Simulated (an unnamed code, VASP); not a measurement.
# Al3B2W in VASP and in the unnamed code

```
CELL_PARAMETERS angstrom
2.77138 1.60006 3.14438
-2.77138 1.60006 3.14438
0.00000 -3.20012 3.14438
ATOMIC_POSITIONS crystal
Al 0.50000 0.50000 0.00000
Al 0.00000 0.50000 0.50000
Al 0.50000 0.00000 0.50000
B 0.76320 0.76320 0.76320
B 0.23680 0.23680 0.23680
W 0.00000 0.00000 0.00000
```

Alike in both runs: task relaxation of cell and atoms; functional PBE; k mesh 4 × 4 × 4; occupations gaussian, width 0.2 eV; no spin polarisation.

|  | VASP | unnamed code |
| --- | --- | --- |
| version | VASP 6.6.1 | unnamed code |
| potentials or method | VASP PAW PBE potentials, release 64 (Al, B, W_sv) | scalar-relativistic, plane waves, PAW |
| plane-wave cutoff (eV) | 500 | 420 |
| valence electrons in the cell | 29 | 29 |

VASP gave:

```
gap on the k mesh at the Fermi level, each at its own relaxed structure (eV)  : none
relaxed volume (Å³/atom)                                                      : 16.23
relaxed length of the cell vector where the two differ most in proportion (Å) : 5.006
```

Question: Which values does the unnamed code return?

Answer: gap on the k mesh at the Fermi level, each at its own relaxed structure (eV): none; relaxed volume (Å³/atom): 16.16; relaxed length of the cell vector where the two differ most in proportion (Å): 4.995.

A gap of «none» marks a metal or a gap that the smearing closes.

The k mesh is coarse, so the values compare programs but aren't converged. Neither program's run includes spin-orbit coupling. Noted on VASP's run: the volume moved by over 15 %.

How long it took:

- unnamed code: 20 s of wall time on 1 thread of an Arm Neoverse V2, started by `dft run input.yaml --threads 1 --pin off --max-ram 2560MiB --backend cpu --events-out ev --progress --plain --runs-dir out`.

Each run was timed once on a shared host, so it is rough. The unnamed code's time covers its whole relaxation, of 12 steps. The unnamed code was a development build.
